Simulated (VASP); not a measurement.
# AlSi62 (a cell with a defect) in VASP: further runs, part 3 of 3

VASP 6.6.1. Earlier steps stand in the parts before.

### 4 Relaxation of the atoms, LDA, collinear spin

Contents of INCAR:

```
  PREC = Accurate
  ENCUT = 520
  EDIFF = 1E-6
  ISMEAR = 0
  SIGMA = 0.02
  LREAL = Auto
  LASPH = True
  NELM = 150
  ALGO = Normal
  ISIF = 2
  LWAVE = False
  LCHARG = False
  ISPIN = 2
  MAGMOM = 0 0 0 0 0 0 0 0 0 0 0 0 0 0 0 0 0 0 0 0 0 0 0 0 0 0 0 0 0 0 0 0 0 0 0 0 0 0 0 0 0 0 0 0 0 0 0 0 0 0 0 0 0 0 0 0 0 0 0 0 0 0 1
  LORBIT = 11
  IBRION = 2
  NSW = 80
  EDIFFG = -0.03
  NELECT = 249.0
  LUSENCCL = False
```

Contents of KPOINTS:

```
regular mesh
0
Gamma
  1 1 1
```

Contents of POSCAR:

```
AlSi62
1.0
   10.8600000000      0.0000000000      0.0000000000
    0.0000000000     10.8600000000      0.0000000000
    0.0000000000      0.0000000000     10.8600000000
Si Al
62 1
Direct
    0.5027867000     -0.0010110000      0.0002693000
    0.6235678000      0.1238021000      0.1247589000
    0.7525891000      0.2543033000     -0.0010093000
    0.8795594000      0.3746498000      0.1227469000
    0.7499131000     -0.0008603000      0.2499191000
    0.8716871000      0.1279382000      0.3725748000
   -0.0046683000      0.0020226000     -0.0004650000
    0.1242674000      0.1266543000      0.1226829000
    0.2496577000      0.2497830000     -0.0028928000
    0.3754431000      0.3711279000      0.1231632000
    0.5000839000      0.5001127000      0.0024941000
    0.6230407000      0.6235048000      0.1278348000
    0.7533050000      0.7506264000      0.0046673000
    0.8734308000      0.8734376000      0.1271258000
    0.2493781000      0.0029587000      0.2485156000
    0.3748489000      0.1218116000      0.3812225000
    0.5067469000      0.2508002000      0.2519854000
    0.6224056000      0.3748611000      0.3767333000
    0.7437797000      0.4991024000      0.2482274000
    0.8727335000      0.6297522000      0.3699772000
    0.5000207000      0.0026270000      0.4994810000
    0.6194865000      0.1195963000      0.6252505000
    0.7533901000      0.2522466000      0.4976921000
    0.8802757000      0.3753536000      0.6223806000
    0.7553273000      0.0025475000      0.7535612000
    0.8795108000      0.1264083000      0.8742934000
    0.1258193000      0.6216391000      0.1268440000
    0.2485000000      0.7454255000      0.0028108000
    0.3730548000      0.8705279000      0.1325731000
    0.0063431000      0.2500653000      0.2534875000
    0.1285699000      0.3769846000      0.3787874000
    0.2512973000      0.4987238000      0.2442475000
    0.3741103000      0.6295046000      0.3789402000
    0.5016579000      0.7538023000      0.2487004000
    0.6266850000      0.8744414000      0.3731108000
   -0.0008212000     -0.0003380000      0.5021503000
    0.1299261000      0.1255292000      0.6231356000
    0.2529627000      0.2515228000      0.4984014000
    0.3831839000      0.3775173000      0.6246133000
    0.5002984000      0.4997871000      0.4996405000
    0.6303009000      0.6208057000      0.6220032000
    0.7487788000      0.7500231000      0.4959741000
    0.8702836000      0.8755568000      0.6228336000
    0.2506951000     -0.0017057000      0.7502755000
    0.3757342000      0.1178156000      0.8734079000
    0.4990816000      0.2506698000      0.7547481000
    0.6216191000      0.3730083000      0.8783839000
    0.7532735000      0.5033197000      0.7475947000
    0.8784443000      0.6260998000      0.8757448000
   -0.0007177000      0.7517677000      0.2489809000
    0.1264245000      0.8724295000      0.3754220000
    0.0019098000      0.4975097000      0.5011516000
    0.1210106000      0.6196224000      0.6278710000
    0.2485326000      0.7489386000      0.4959733000
    0.3734417000      0.8718292000      0.6288354000
   -0.0025165000      0.2517807000      0.7507572000
    0.2505301000      0.5000017000      0.7516946000
    0.3717358000      0.6293604000      0.8708181000
    0.4953149000      0.7491810000      0.7492242000
    0.6254272000      0.8679640000      0.8709763000
   -0.0052685000      0.7481313000      0.7509572000
    0.1252155000      0.8730900000      0.8783694000
    0.0012884000      0.4967553000      0.0030827000
```

Potentials or basis: VASP PAW LDA potentials, release 64 (Si, Al).

Started as:

```bash
cat potpaw_LDA.64/Si/POTCAR potpaw_LDA.64/Al/POTCAR > POTCAR
mpirun -np 1 vasp_gam > vasp.out
```

OUTCAR:

```text
PREC = Accurate
   ENCUT = 520
   EDIFF = 1E-6
   ISMEAR = 0
   LREAL = Auto
   LASPH = True
   NELM = 150
   ISIF = 2
   ISPIN = 2
   LORBIT = 11
   IBRION = 2
   NSW = 80
   EDIFFG = -0.03
   NELECT = 249.0

 ion  position               nearest neighbor table
   1  0.503  0.999  0.000-   2 2.32  45 2.34  60 2.40  29 2.45
   2  0.624  0.124  0.125-   1 2.32  17 2.33   5 2.36   3 2.42
   3  0.753  0.254  0.999-  47 2.32   4 2.33  26 2.38   2 2.42
   4  0.880  0.375  0.123-  63 2.28   3 2.33  30 2.40  19 2.42
[... 1146 lines left out ...]

  FORCE on cell =-STRESS in cart. coord.  units (eV):
  Direction    XX          YY          ZZ          XY          YZ          ZX
  --------------------------------------------------------------------------------------
  -------------------------------------------------------------------------------------
  Total      -29.4195059    -29.4940125    -29.4615333      4.1500705     -4.0448028      4.0219467
  in kB      -36.8007340    -36.8939340    -36.8533060      5.1913055     -5.0596265      5.0310359
  external PRESSURE =     -36.8493246 kB  Pullay stress =       0.0000000 kB
[... 78 lines left out ...]
  FREE ENERGIE OF THE ION-ELECTRON SYSTEM (eV)
  ---------------------------------------------------
  free  energy   TOTEN  =      -375.7560211393 eV

  energy  without entropy=     -375.7525250127  energy(sigma->0) =     -375.75427308

 reached required accuracy - stopping structural energy minimisation

 total charge

# of ion       s       p       d       tot
------------------------------------------
    1        0.753   0.943   0.000   1.696
    2        0.747   0.959   0.000   1.706
    3        0.747   0.960   0.000   1.707
    4        0.757   0.949   0.000   1.705
    5        0.747   0.952   0.000   1.698
    6        0.747   0.959   0.000   1.706
[... 55 lines left out ...]
   62        0.746   0.955   0.000   1.701
   63        0.433   0.342   0.000   0.775
--------------------------------------------------
tot         46.979  58.927   0.000 105.906

 magnetization (x)

# of ion       s       p       d       tot
------------------------------------------
    1        0.000   0.003   0.000   0.003
    2        0.000   0.006   0.000   0.006
    3        0.000   0.008   0.000   0.008
    4        0.000   0.004   0.000   0.004
    5        0.000   0.005   0.000   0.005
    6        0.000   0.006   0.000   0.006
[... 55 lines left out ...]
   62        0.000   0.012   0.000   0.012
   63        0.004   0.004   0.000   0.007
--------------------------------------------------
tot          0.011   0.379   0.000   0.390
```

It took 21 min on 1 × NVIDIA H100 80GB with 1 thread of Intel Xeon Platinum 8481C at 2.70GHz (Sapphire Rapids), shared host; peak memory 1.9 GiB.

What came out:

```yaml
Free_energy: -375.7560 eV
Energy_gained_by_relaxing: 23.8 meV/atom
Ionic_steps: 28
Largest_force_after_relaxing: 0.026 eV/Å
Net_moment: 0.87 μB per cell
Valence_electrons_inside_the_program's_atomic_spheres: Si 1.70, 1.71, 1.69, 1.64 (each value once); Al 0.78
```

Forces on the atoms (eV/Å):
```
Si  -0.004  0.005  0.017
Si   0.006 -0.001 -0.003
Si   0.006  0.012  0.000
Si   0.001  0.016  0.001
Si  -0.001 -0.002  0.003
Si   0.008 -0.012 -0.012
Si  -0.012  0.011  0.001
Si  -0.004  0.003  0.010
Si  -0.007 -0.004  0.015
Si   0.005  0.003 -0.009
Si  -0.002  0.015  0.008
Si   0.000 -0.001  0.008
Si  -0.006  0.002  0.012
Si  -0.003 -0.011  0.001
Si  -0.001 -0.007 -0.010
Si  -0.004 -0.005 -0.009
Si  -0.001  0.009 -0.021
Si  -0.013  0.000 -0.005
Si   0.000  0.008  0.004
Si   0.004  0.012 -0.006
Si  -0.005  0.001 -0.009
Si   0.007 -0.007 -0.009
Si   0.005 -0.001 -0.012
Si   0.010 -0.001 -0.015
Si   0.005 -0.011  0.004
Si   0.000  0.004 -0.006
Si  -0.004 -0.009 -0.004
Si   0.005 -0.004  0.000
Si   0.001 -0.004  0.007
Si   0.002  0.006  0.010
Si  -0.009  0.012  0.006
Si  -0.002 -0.012 -0.004
Si   0.002 -0.010 -0.006
Si   0.006  0.006 -0.005
Si   0.003  0.002  0.004
Si   0.009 -0.012  0.005
Si   0.001  0.012  0.001
Si   0.002  0.000 -0.010
Si  -0.004  0.003  0.009
Si   0.009  0.012 -0.008
Si   0.006 -0.006 -0.001
Si   0.005  0.008  0.000
Si   0.005 -0.008  0.000
Si   0.008 -0.010 -0.002
Si  -0.004  0.011  0.010
Si   0.009  0.005  0.007
Si   0.006  0.006  0.011
Si   0.001 -0.009  0.003
Si   0.000  0.002  0.005
Si   0.004 -0.010  0.013
Si   0.003 -0.007 -0.008
Si  -0.012  0.007 -0.004
Si  -0.002  0.000 -0.001
Si  -0.007 -0.009 -0.001
Si   0.003 -0.001  0.001
Si  -0.001  0.019  0.006
Si  -0.016  0.015  0.002
Si  -0.008 -0.010  0.002
Si  -0.014 -0.020 -0.001
Si  -0.019 -0.002  0.006
Si  -0.008 -0.007 -0.003
Si   0.003 -0.006  0.006
Al   0.017 -0.011 -0.017
```

Step by step:
| step | energy change (eV) | largest force (eV/Å) | pressure (GPa) |
| --- | --- | --- | --- |
| 1 | 0.0000 | 1.8648 | -3.08 |
| 2 | -1.2962 | 0.5325 | -3.37 |
| 3 | -1.3013 | 0.5402 | -3.37 |
| 4 | -1.3992 | 0.1978 | -3.38 |
| 5 | -1.4093 | 0.2064 | -3.39 |
| 6 | -1.4397 | 0.1273 | -3.40 |
| 7 | -1.4463 | 0.1397 | -3.40 |
| 8 | -1.4643 | 0.1116 | -3.41 |
| 9 | -1.4697 | 0.1067 | -3.42 |
| 10 | -1.4781 | 0.0601 | -3.43 |
| 11 | -1.4787 | 0.0693 | -3.43 |
| 12 | -1.4837 | 0.0581 | -3.44 |
| 13 | -1.4849 | 0.0716 | -3.45 |
| 14 | -1.4884 | 0.0763 | -3.46 |
| 15 | -1.4885 | 0.0790 | -3.47 |
| 16 | -1.4909 | 0.0714 | -3.49 |
| 17 | -1.4912 | 0.0674 | -3.49 |
| 18 | -1.4926 | 0.0558 | -3.51 |
| 19 | -1.4926 | 0.0559 | -3.51 |
| 20 | -1.4938 | 0.0512 | -3.52 |
| 21 | -1.4942 | 0.0506 | -3.53 |
| 22 | -1.4950 | 0.0505 | -3.54 |
| 23 | -1.4966 | 0.0458 | -3.57 |
| 24 | -1.4953 | 0.1065 | -3.63 |
| 25 | -1.4968 | 0.0499 | -3.59 |
| 26 | -1.4980 | 0.0424 | -3.61 |
| 27 | -1.4997 | 0.0398 | -3.66 |
| 28 | -1.5013 | 0.0264 | -3.68 |

Final structure:
```xyz
63
Lattice="10.8600 0.0000 0.0000 0.0000 10.8600 0.0000 0.0000 0.0000 10.8600" Properties=species:S:1:pos:R:3 pbc="T T T"
Si    5.4211    0.0075    0.0041
Si    6.7754    1.3364    1.3675
Si    8.1143    2.6933    0.0159
Si    9.5315    3.9939    1.3269
Si    8.1495   10.8444    2.7137
Si    9.4956    1.3418    4.0835
Si   10.8555   10.8559    0.0149
Si    1.3501    1.3617    1.3593
Si    2.6784    2.7582    0.0219
Si    4.0671    4.0863    1.3680
Si    5.4313    5.4347    0.0141
Si    6.8187    6.7737    1.3481
Si    8.1893    8.1052   10.8431
Si    9.5145    9.4762    1.3531
Si    2.7360    0.0050    2.7254
Si    4.0676    1.3624    4.0954
Si    5.4251    2.6972    2.7310
Si    6.7959    4.0817    4.0740
Si    8.1874    5.4049    2.6778
Si    9.5166    6.7698    4.0504
Si    5.4310    0.0003    5.4402
Si    6.7764    1.3647    6.8000
Si    8.1413    2.7010    5.4439
Si    9.5016    4.0876    6.8044
Si    8.1440    0.0053    8.1300
Si    9.5019    1.3576    9.5248
Si    1.4272    6.7581    1.3326
Si    2.7298    8.1690    0.0167
Si    4.0928    9.5079    1.3631
Si   10.8476    2.6946    2.7395
Si    1.3629    4.0630    4.0706
Si    2.7302    5.4463    2.7472
Si    4.0927    6.7936    4.0854
Si    5.4473    8.1358    2.7103
Si    6.7913    9.4955    4.0709
Si   10.8525    0.0109    5.4408
Si    1.3423    1.3954    6.8324
Si    2.6981    2.7259    5.4537
Si    4.0310    4.0810    6.8298
Si    5.4192    5.4326    5.4448
Si    6.7786    6.7922    6.7727
Si    8.1506    8.1339    5.4149
Si    9.4979    9.5068    6.7683
Si    2.6986    0.0192    8.1635
Si    4.0316    1.3973    9.5161
Si    5.4096    2.7265    8.1599
Si    6.7880    4.0645    9.4989
Si    8.1176    5.4459    8.1357
Si    9.5368    6.7561    9.4347
Si    0.0201    8.1066    2.6823
Si    1.3498    9.4995    4.0724
Si   10.8556    5.4335    5.4373
Si    1.3486    6.7859    6.7984
Si    2.7336    8.1527    5.4409
Si    4.0663    9.5172    6.8017
Si   10.8354    2.7469    8.1899
Si    2.6845    5.4506    8.1888
Si    4.0726    6.7902    9.5220
Si    5.4293    8.1544    8.1342
Si    6.8007    9.4983    9.5144
Si   10.8483    8.1693    8.1301
Si    1.3621    9.4977    9.4998
Al    0.1983    5.2291   10.6681
```

Levels at points of the mesh, in eV from the Fermi level:
Spin up:
```csv
k point,band 121,band 122,band 123,band 124,band 125,band 126,band 127,band 128,band 129,band 130
"(0.00, 0.00, 0.00)",-0.65,-0.64,-0.16,-0.16,-0.02,0.70,0.70,0.82,0.82,0.84
```
Spin down:
```csv
k point,band 122,band 123,band 124,band 125,band 126,band 127
"(0.00, 0.00, 0.00)",-0.63,-0.15,-0.15,0.02,0.70,0.71
```

Caveat: the k points lie up to 0.58 Å⁻¹ apart; the cell carries a net charge on a neutralising background, which shifts energy and pressure; the cell is charged against a uniform background, so pressure and absolute levels hang on convention.
